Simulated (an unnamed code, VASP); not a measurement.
## Two plane-wave programs on Mg2FeH6

File INCAR:

```
SYSTEM = Mg2FeH6
PREC     = Accurate       ! precision mode
ENCUT    = 520            ! plane-wave cutoff, eV
EDIFF    = 1E-7           ! SCF threshold, eV
ISMEAR   = 0              ! smearing method
SIGMA    = 0.02           ! smearing width, eV
LREAL    = .FALSE.        ! projectors in reciprocal space
LASPH    = .TRUE.         ! aspherical terms in the spheres
NELM     = 60             ! most SCF steps
ALGO     = Normal         ! electronic algorithm
ISIF     = 2              ! what is computed and relaxed
LWAVE    = .FALSE.        ! write WAVECAR
LCHARG   = .FALSE.        ! write CHGCAR
IBRION   = 2              ! ionic algorithm
NSW      = 50             ! ionic steps
EDIFFG   = -0.01          ! ionic threshold
```

The input KPOINTS:

```
Automatic mesh
0
G
  8 8 8
  0 0 0
```

Contents of POSCAR:

```
Mg2FeH6
1.0
    0.0000000000      3.1077340995      3.1077340995
    3.1077340995      0.0000000000      3.1077340995
    3.1077340995      3.1077340995      0.0000000000
Mg Fe H
2 1 6
Direct
    0.2500000000      0.2500000000      0.2500000000
    0.7500000000      0.7500000000      0.7500000000
    0.0000000000      0.0000000000      0.0000000000
    0.7548406824      0.2451593176      0.2451593176
    0.2451593176      0.7548406824      0.2451593176
    0.2451593176      0.7548406824      0.7548406824
    0.7548406824      0.2451593176      0.7548406824
    0.2451593176      0.2451593176      0.7548406824
    0.7548406824      0.7548406824      0.2451593176
```

Input for the unnamed code:

```yaml
crystal:
  lattice:
    - [0.0, 3.1077340995, 3.1077340995]
    - [3.1077340995, 0.0, 3.1077340995]
    - [3.1077340995, 3.1077340995, 0.0]
  atoms:
    - { symbol: Mg, position: [0.25, 0.25, 0.25] }
    - { symbol: Mg, position: [0.75, 0.75, 0.75] }
    - { symbol: Fe, position: [0.0, 0.0, 0.0] }
    - { symbol: H, position: [0.7548406824, 0.2451593176, 0.2451593176] }
    - { symbol: H, position: [0.2451593176, 0.7548406824, 0.2451593176] }
    - { symbol: H, position: [0.2451593176, 0.7548406824, 0.7548406824] }
    - { symbol: H, position: [0.7548406824, 0.2451593176, 0.7548406824] }
    - { symbol: H, position: [0.2451593176, 0.2451593176, 0.7548406824] }
    - { symbol: H, position: [0.7548406824, 0.7548406824, 0.2451593176] }
basis:
  ecutwfc: 420
kpoints:
  mp_grid: { grid: [8, 8, 8] }
hamiltonian:
  xc: lda
scf:
  occupations: { method: gaussian, width: 0.02 }
output:
  forces: true
  stress: true
  eigenvalues: true
relax:
  adjacent_minimum: "off"
  f_tol: 0.01
  max_steps: 30
```

Alike in both runs: task relaxation of the atoms; functional LDA; k mesh 8 × 8 × 8; occupations gaussian, width 0.02 eV; no spin polarisation.

```csv
,VASP,unnamed code
version,VASP 6.6.1,unnamed code
potentials or method,"VASP PAW LDA potentials, release 64 (Mg, Fe, H)","scalar-relativistic, plane waves, PAW"
plane-wave cutoff (eV),520,420
valence electrons in the cell,18,42
```

```tsv
	VASP	unnamed code	unnamed code less VASP
gap on the k mesh at the Fermi level, each at its own relaxed structure (eV)	1.78	1.81	+0.029
```

LDA's correlation is that of Perdew and Zunger in VASP and of Perdew and Wang (1992) in the unnamed code. VASP's potentials hold 18 valence electrons a cell and the unnamed code's 42, so a difference there can come from the potentials and not from the codes. The unnamed code's warnings: stress scf threshold loose.

How long it took:

|  | unnamed code | VASP |
| --- | --- | --- |
| wall time | 13 s | not given |
| run on | 2 threads | 1 core |
| processor | Intel Xeon at 2.5 GHz (Skylake/Cascade Lake) | Intel Xeon Platinum 8488C (Sapphire Rapids) |
| launch command | `dft run input.yaml --threads 2 --pin off --max-ram 5120MiB --backend cpu --events-out ev --progress --plain --runs-dir out` | `mpirun -np 1 vasp_std > vasp.out` |

Each run was timed once on a host shared with other jobs, which can slow it. The unnamed code's time covers its whole relaxation, of 4 steps. The unnamed code was a development build.
